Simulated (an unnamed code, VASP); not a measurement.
**P in VASP and in the unnamed code**

File INCAR:

```
SYSTEM = P
PREC = Accurate ; ENCUT = 520
EDIFF = 1E-6 ; ISMEAR = 0
SIGMA = 0.15 ; LREAL = .FALSE.
LASPH = .TRUE. ; NELM = 60
ALGO = Normal ; ISIF = 2
LWAVE = .FALSE. ; LCHARG = .FALSE.
GGA = PS ; NBANDS = 12
```

KPOINTS

```
regular mesh
0
G
  24 24 12
  0 0 0
```

File POSCAR:

```
P
1.0
    2.7999477377      0.0000000000      0.0052449061
    0.0000000000      2.4346254890      0.0000000000
   -0.0113875382      0.0000000000      4.7929475526
P
2
Direct
    0.0000000000      0.0000000000      0.2500000000
    1.0000000000      0.0000000000      0.7500000000
```

Input for the unnamed code:

```yaml
crystal:
  lattice:
    - [2.7999477377, 0.0, 0.0052449061]
    - [0.0, 2.434625489, 0.0]
    - [-0.0113875382, 0.0, 4.7929475526]
  atoms:
    - { symbol: P, position: [0.0, 0.0, 0.25] }
    - { symbol: P, position: [1.0, 0.0, 0.75] }
basis:
  ecutwfc: 420
kpoints:
  mp_grid: { grid: [24, 24, 12] }
hamiltonian:
  xc: pbesol
scf:
  occupations: { method: gaussian, width: 0.15 }
output:
  forces: true
  stress: true
  eigenvalues: true
```

Change from the starting cell: strain +0.1500 x Voigt [1, 0, 0, 0, 0, 0], atoms carried along.

Alike in both runs: task single point; functional PBEsol; k mesh 24 × 24 × 12; occupations gaussian, width 0.15 eV; no spin polarisation.

```csv
,VASP,unnamed code
version,VASP 6.6.1,unnamed code
potentials or method,"VASP PAW PBE potentials, release 64 (P)","scalar-relativistic, plane waves, PAW"
plane-wave cutoff (eV),520,420
valence electrons in the cell,10,10
```

|  | VASP | unnamed code | unnamed code less VASP |
| --- | --- | --- | --- |
| gap on the k mesh at the Fermi level (eV) | none | none | - |
| pressure (GPa) | -9.6 | -9.7 | -0.07 |
| traceless stress, the component that is largest in VASP (GPa) | -10.50 | -10.47 | +0.031 |

VASP's potentials were made for PBE, not for PBEsol. A gap of «none» marks a metal or a gap that the smearing closes. With one functional, cell and mesh, what is left measures potentials, basis and numerics.

Time and hardware:

|  | VASP | unnamed code |
| --- | --- | --- |
| wall time | not given | 28 s |
| run on | 1 core | 1 thread |
| processor | AMD EPYC 7R32 (Zen 2) | Intel Xeon Platinum 8375C (Ice Lake) |
| launch command | `mpirun -np 1 vasp_std > vasp.out` | `dft run input.yaml --threads 1 --pin off --max-ram 2560MiB --backend cpu --events-out ev --progress --plain --runs-dir out` |

Each run was timed once on a host shared with other jobs, which can slow it. A time includes anything else that the run computed. The unnamed code was a development build.
